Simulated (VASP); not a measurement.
A run of VASP 6.6.1:

File INCAR:

```
  PREC = Accurate
  ENCUT = 520
  EDIFF = 1E-7
  ISMEAR = 0
  SIGMA = 0.1
  LREAL = False
  LASPH = True
  NELM = 100
  ALGO = Fast
  ISIF = 2
  LWAVE = False
  LCHARG = False
  GGA = PE
  NBANDS = 20
```

The input KPOINTS:

```
regular mesh
0
Gamma
  18 18 8
```

Contents of POSCAR:

```
Sc2C
1.0
    3.3230232771      0.0000000000      0.0000000000
   -1.6615116386      2.8778225754      0.0000000000
    0.0000000000      0.0000000000      5.6707503256
Sc C
2 1
Direct
    0.6666666667      0.3333333333      0.7166692210
    0.3333333333      0.6666666667      0.2833307790
    0.0000000000      0.0000000000      0.5000000000
```

Potentials or basis: VASP PAW PBE potentials, release 64 (Sc_sv, C).

Command:

```bash
$ cat potpaw_PBE.64/Sc_sv/POTCAR potpaw_PBE.64/C/POTCAR > POTCAR
$ mpirun -np 1 vasp_std > vasp.out
```

Hardware: 1 thread of Intel(R) Xeon(R) Platinum 8488C (Sapphire Rapids) (shared host).

Question: Estimate the wall time of this run.

Answer: It took 5 min on 1 thread of Intel(R) Xeon(R) Platinum 8488C (Sapphire Rapids), with other jobs on the host, peak memory 0.37 GiB. Counts: scf iterations 18, k points 266.
